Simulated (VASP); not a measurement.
# Ir (Im-3m) in VASP: notebook, part 2 of 2

VASP 6.6.1. The steps go on from the part before.

## (3) Single point, r2SCAN (14.72 Å³/atom)

This run uses another cell than the first one, of 14.72 Å³/atom.

File POSCAR:

```
Ir
1.0
   -1.5438808506      1.5438808506      1.5438808506
    1.5438808506     -1.5438808506      1.5438808506
    1.5438808506      1.5438808506     -1.5438808506
Ir
1
Direct
    0.0000000000      0.0000000000      0.0000000000
```

File INCAR.step1:

```
SYSTEM = Ir
  PREC = Accurate
  ENCUT = 550
  ISMEAR = 0
  SIGMA = 0.05
  LREAL = .FALSE.
  LASPH = .TRUE.
  NELM = 120
  NBANDS = 10
  GGA = PE
  ALGO = Normal
  EDIFF = 1E-5
  LWAVE = .TRUE.
  LCHARG = .FALSE.
  GGA_COMPAT = .FALSE.
```

File INCAR.step2:

```
SYSTEM = Ir
  PREC = Accurate
  ENCUT = 550
  EDIFF = 1E-6
  ISMEAR = 0
  SIGMA = 0.05
  LREAL = .FALSE.
  LASPH = .TRUE.
  NELM = 120
  ALGO = Normal
  ISIF = 2
  LWAVE = .FALSE.
  LCHARG = .FALSE.
  METAGGA = R2SCAN
  LMIXTAU = .TRUE.
  NBANDS = 10
  ISTART = 1
  GGA_COMPAT = .FALSE.
```

File KPOINTS:

```
Automatic mesh
0
G
  18 18 18
  0 0 0
```

Potentials or basis: VASP PAW PBE potentials, release 64 (Ir).

The run is started by

```
> cat potpaw_PBE.64/Ir/POTCAR > POTCAR
> cp INCAR.step1 INCAR
> mpirun -np 1 vasp_std > vasp.out
> cp INCAR.step2 INCAR
> mpirun -np 1 vasp_std > vasp.out
```

OUTCAR:

```text
SYSTEM = Ir
   PREC = Accurate
   ENCUT = 550
   EDIFF = 1E-6
   ISMEAR = 0
   LREAL = .FALSE.
   LASPH = .TRUE.
   NELM = 120
   ISIF = 2
   METAGGA = R2SCAN
   ISTART = 1

 ion  position               nearest neighbor table
   1  0.000  0.000  0.000-

  LATTYP: Found a body centered cubic cell.
 ALAT       =     3.0877617012

  Lattice vectors:

 A1 = (  -1.5438808506,   1.5438808506,   1.5438808506)
 A2 = (   1.5438808506,  -1.5438808506,   1.5438808506)
 A3 = (   1.5438808506,   1.5438808506,  -1.5438808506)

Analysis of symmetry for initial positions (statically):
=====================================================================
 Subroutine PRICEL returns:
 Original cell was already a primitive cell.

 Routine SETGRP: Setting up the symmetry group for a
 body centered cubic supercell.

 Subroutine GETGRP returns: Found 48 space group operations
 (whereof 48 operations were pure point group operations)
 out of a pool of 48 trial point group operations.

The static configuration has the point symmetry O_h .

Analysis of symmetry for dynamics (positions and initial velocities):
=====================================================================
 Subroutine PRICEL returns:
 Original cell was already a primitive cell.

 Routine SETGRP: Setting up the symmetry group for a
 body centered cubic supercell.

 Subroutine GETGRP returns: Found 48 space group operations
 (whereof 48 operations were pure point group operations)
 out of a pool of 48 trial point group operations.

The dynamic configuration has the point symmetry O_h .

 Subroutine INISYM returns: Found 48 space group operations
 (whereof 48 operations are pure point group operations),
 and found     1 'primitive' translations

----------------------------------------------------------------------------------------

                                     Primitive cell

  volume of cell :      14.7198

  direct lattice vectors                    reciprocal lattice vectors
    -1.543880851  1.543880851  1.543880851     0.000000000  0.323859189  0.323859189
     1.543880851 -1.543880851  1.543880851     0.323859189  0.000000000  0.323859189
     1.543880851  1.543880851 -1.543880851     0.323859189  0.323859189  0.000000000

  length of vectors
     2.674080074  2.674080074  2.674080074     0.458006057  0.458006057  0.458006057

  position of ions in fractional coordinates (direct lattice)
     0.000000000  0.000000000  0.000000000

  ion indices of the primitive-cell ions
   primitive index   ion index
                 1           1

----------------------------------------------------------------------------------------

 KPOINTS: Automatic mesh

Automatic generation of k-mesh.
 Grid dimensions read from file:
 generate k-points for:   18   18   18

 Generating k-lattice:

  Cartesian coordinates                     Fractional coordinates (reciprocal lattice)
     0.000000000  0.017992177  0.017992177     0.055555556  0.000000000  0.000000000
     0.017992177  0.000000000  0.017992177     0.000000000  0.055555556  0.000000000
     0.017992177  0.017992177  0.000000000     0.000000000  0.000000000  0.055555556

  Length of vectors
     0.025444781  0.025444781  0.025444781

  Shift w.r.t. Gamma in fractional coordinates (k-lattice)
     0.000000000  0.000000000  0.000000000

 Subroutine IBZKPT returns following result:
 ===========================================

 Found    195 irreducible k-points:

 Following reciprocal coordinates:
            Coordinates               Weight
  0.000000  0.000000  0.000000      1.000000
  0.055556  0.000000  0.000000     12.000000
  0.111111  0.000000  0.000000     12.000000
  0.166667  0.000000  0.000000     12.000000
  0.222222  0.000000  0.000000     12.000000
  0.277778  0.000000  0.000000     12.000000
[... 16 lines left out ...]
  0.333333  0.111111  0.000000     48.000000
  0.388889  0.111111  0.000000     48.000000
 [... further k-points ...]
   k-points           NKPTS =    195   k-points in BZ     NKDIM =    195   number of bands    NBANDS=     10
   number of dos      NEDOS =    301   number of ions     NIONS =      1
   total plane-waves  NPLWV =   8000
   dimension x,y,z NGX =    20 NGY =   20 NGZ =   20
   dimension x,y,z NGXF=    40 NGYF=   40 NGZF=   40
   ions per type =               1
   NGX,Y,Z   is equivalent  to a cutoff of  12.43, 12.43, 12.43 a.u.
   NGXF,Y,Z  is equivalent  to a cutoff of  24.87, 24.87, 24.87 a.u.
 SYSTEM =  Ir
   PREC   = accura    normal or accurate (medium, high low for compatibility)
   ISTART =      1    job   : 0-new  1-cont  2-samecut
   ICHARG =      0    charge: 1-file 2-atom 10-const
   ISPIN  =      1    spin polarized calculation?
   LNONCOLLINEAR =      F non collinear calculations
   LSORBIT =      F    spin-orbit coupling
   LASPH  =      T    aspherical Exc in radial PAW
   ENCUT  =  550.0 eV  40.42 Ry    6.36 a.u.   5.11  5.11  5.11*2*pi/ulx,y,z
   NELM   =    120;   NELMIN=  2; NELMDL=  0     # of ELM steps
   EDIFF  = 0.1E-05   stopping-criterion for ELM
   LREAL  =      F    real-space projection
   EDIFFG = 0.1E-04   stopping-criterion for IOM
   NSW    =      0    number of steps for IOM
   IBRION =     -1    ionic relax: 0-MD 1-quasi-New 2-CG
   NFREE  =      0    steps in history (QN), initial steepest desc. (CG)
   ISIF   =      2    stress and relaxation
   ISYM   =      2    0-nonsym 1-usesym 2-fastsym
   POTIM  = 0.5000    time-step for ionic-motion
   TEBEG  =    0.0;   TEEND  =   0.0 temperature during run
   PSTRESS=    0.0 pullay stress
   NELECT =       9.0000    total number of electrons
   NUPDOWN=      -1.0000    fix difference up-down
   EMIN   =  10.00;   EMAX   =-10.00  energy-range for DOS
   EFERMI =   0.00;   METHOD = LEGACY
   ISMEAR =     0;   SIGMA  =   0.05  broadening in eV -4-tet -1-fermi 0-gaus
   EFERMI_NEDOS =   21; number of points for ismear=-14 and -15
   IALGO  =     38    algorithm
   IMIX   =      4    mixing-type and parameters
     AMIX     =   0.40;   BMIX     =  1.00
     AMIX_MAG =   1.60;   BMIX_MAG =  1.00
  volume/ion in A,a.u.               =      14.72        99.33
  Fermi-wavevector in a.u.,A,eV,Ry     =   1.389489  2.625754 26.268505  1.930681
  Thomas-Fermi vector in A             =   2.513515
   LORBIT       =      0    0 simple, 1 ext, 2 COOP (PROOUT), +10 PAW based schemes
   METAGGA = R2SCAN    functional components
   LHFCALC =     F    Hartree Fock is set to
   AEXX    =    0.0000 exact exchange contribution
   IVDW    =     0    specifies the selected vdW correction
   LEPSILON=     F    determine dielectric tensor
   LRPA    =     F    only Hartree local field effects (RPA)
 non-spin polarized calculation
 Gauss-broadening in eV      SIGMA  =   0.05
  energy-cutoff  :      550.00
  volume of cell :       14.72
 maximum number of plane-waves:       444
   NGX = 11   NGY = 11   NGZ = 11

 number of electron       9.0000001 magnetization

 Free energy of the ion-electron system (eV)
  ---------------------------------------------------
  ext. energy  EPLUGINS =         0.00000000
  ---------------------------------------------------
  free energy    TOTEN  =       -51.67618270 eV

  energy without entropy =      -51.67109653  energy(sigma->0) =      -51.67363961

 E-fermi :   9.2552     XC(G=0): -15.0325

 val. band max:        9.2550823731   @ k =   0.2222   0.2222   0.0000
 cond. band min:       9.2600760643   @ k =   0.2778   0.2778   0.1667
 fundamental gap:      0.0049936912
 Fermi energy:         9.2552255497

 k-point     1 :       0.0000    0.0000    0.0000
  band No.  band energies     occupation
      1      -1.5721      2.00000
      2       5.6366      2.00000
      3       5.6366      2.00000
      4       5.6366      2.00000
      5       8.6968      2.00000
      6       8.6968      2.00000
      7      27.1822      0.00000
      8      27.1822      0.00000
      9      27.1822      0.00000
     10      38.2572      0.00000
[... 287 lines left out ...]
 k-point    24 :       0.3889    0.1111    0.0000
  band No.  band energies     occupation
      1       2.0469      2.00000
      2       3.9275      2.00000
      3       7.2317      2.00000
      4       8.4989      2.00000
      5       9.6113      0.00000
      6      12.4948      0.00000
      7      18.0416      0.00000
      8      23.4999      0.00000
      9      26.3612      0.00000
     10      34.7810      0.00000

 [... further k-points ...]

------------------------ aborting loop because EDIFF is reached ----------------------------------------

  FORCE on cell =-STRESS in cart. coord.  units (eV):
  Direction    XX          YY          ZZ          XY          YZ          ZX
  --------------------------------------------------------------------------------------
  -------------------------------------------------------------------------------------
  Total        0.2104011      0.2104011      0.2104011      0.0000000     -0.0000000      0.0000000
  in kB       22.9011534     22.9011534     22.9011534      0.0000000     -0.0000000      0.0000000
  external PRESSURE =      22.9011534 kB  Pullay stress =       0.0000000 kB

 VOLUME and BASIS-vectors are now :
 -----------------------------------------------------------------------------
  energy-cutoff  :      550.00
  volume of cell :       14.72
      direct lattice vectors                 reciprocal lattice vectors
    -1.543880851  1.543880851  1.543880851     0.000000000  0.323859189  0.323859189
     1.543880851 -1.543880851  1.543880851     0.323859189  0.000000000  0.323859189
     1.543880851  1.543880851 -1.543880851     0.323859189  0.323859189  0.000000000

 POSITION                                       TOTAL-FORCE (eV/Angst)
 -----------------------------------------------------------------------------------
      0.00000      0.00000      0.00000         0.000000      0.000000     -0.000000
 -----------------------------------------------------------------------------------
    total drift:                                0.000000      0.000000      0.000000

  FREE ENERGIE OF THE ION-ELECTRON SYSTEM (eV)
  ---------------------------------------------------
  free  energy   TOTEN  =       -51.6761826991 eV

  energy  without entropy=      -51.6710965286  energy(sigma->0) =      -51.67363961
```

Run time: 77 s. Hardware: 1 thread of Intel Xeon 8481C, shared host; peak memory 0.16 GiB.

Results:

```yaml
Free_energy: -51.6762 eV
Pressure: 2.3 GPa
Band_gap_on_the_k_mesh: zero (an odd number of electrons rules out a gap without spin polarisation)
```

Caveat: the PAW data sets were made with another functional, which shifts forces and pressure a little; spin-orbit coupling is left out, which moves the levels of the heavy elements.

## (4) Single point, r2SCAN

File POSCAR:

```
Ir
1.0
   -1.5554577025      1.5554577025      1.5554577025
    1.5554577025     -1.5554577025      1.5554577025
    1.5554577025      1.5554577025     -1.5554577025
Ir
1
Direct
    0.0000000000      0.0000000000      0.0000000000
```

File INCAR.step1:

```
SYSTEM = Ir
PREC = Accurate ; ENCUT = 550
ISMEAR = 0 ; SIGMA = 0.05
LREAL = .FALSE. ; LASPH = .TRUE.
NELM = 120 ; NBANDS = 10
GGA = PE ; ALGO = Normal
EDIFF = 1E-5 ; LWAVE = .TRUE.
LCHARG = .FALSE. ; GGA_COMPAT = .FALSE.
```

File INCAR.step2:

```
SYSTEM = Ir
PREC = Accurate ; ENCUT = 550
EDIFF = 1E-6 ; ISMEAR = 0
SIGMA = 0.05 ; LREAL = .FALSE.
LASPH = .TRUE. ; NELM = 120
ALGO = Normal ; ISIF = 2
LWAVE = .FALSE. ; LCHARG = .FALSE.
METAGGA = R2SCAN ; LMIXTAU = .TRUE.
NBANDS = 10 ; ISTART = 1
GGA_COMPAT = .FALSE.
```

KPOINTS is that of step 3.

The run is started by

```
> cat potpaw_PBE.64/Ir/POTCAR > POTCAR
> cp INCAR.step1 INCAR
> mpirun -np 1 vasp_std > vasp.out
> cp INCAR.step2 INCAR
> mpirun -np 1 vasp_std > vasp.out
```

Run time: 2.8 min. Hardware: 1 thread of Intel Xeon 8481C, shared host; peak memory 0.17 GiB.

The run converged. Its results:

```
Free energy            : -51.6731 eV
Pressure               : -5.0 GPa
Band gap on the k mesh : zero (an odd number of electrons rules out a gap without spin polarisation)
```

Levels at points of the mesh, in eV from the Fermi level:
```tsv
k point	band 1	band 2	band 3	band 4	band 5	band 6	band 7	band 8
(0.00, 0.00, 0.00)	-10.59	-3.50	-3.50	-3.50	-0.53	-0.53	17.92	17.92
(0.50, 0.00, 0.00)	-7.38	-5.30	-0.69	-0.05	0.07	2.23	8.03	13.81
(0.50, 0.50, 0.50)	-6.92	-6.92	1.55	1.55	1.55	8.27	8.27	8.27
```

Caveat: the cell stands under tension; the PAW data sets were made with another functional, which shifts forces and pressure a little; spin-orbit coupling is left out, which moves the levels of the heavy elements.

## (5) Overview

```tsv
level	cell	k mesh	cutoff (eV)	gap on the mesh (eV)	pressure (GPa)
PBE	a = 2.694 Å, angles 109.5°, 1 atom	10 × 10 × 10	500	none	0.2
r2SCAN	a = 2.674 Å, angles 109.5°, 1 atom	18 × 18 × 18	550	none	2.3
r2SCAN	a = 2.694 Å, angles 109.5°, 1 atom	18 × 18 × 18	550	none	-5.0
```

Alike in all rows: task single point; potentials or basis VASP PAW PBE potentials, release 64 (Ir); no spin polarisation; smearing gaussian 0.05 eV.

Caveats: spin-orbit coupling is left out, which moves the levels of the heavy elements; the PAW data sets were made with another functional, which shifts forces and pressure a little (at least some runs); the cell stands under tension (at least some runs).

Absolute energies hang on the potentials; compare differences alone.
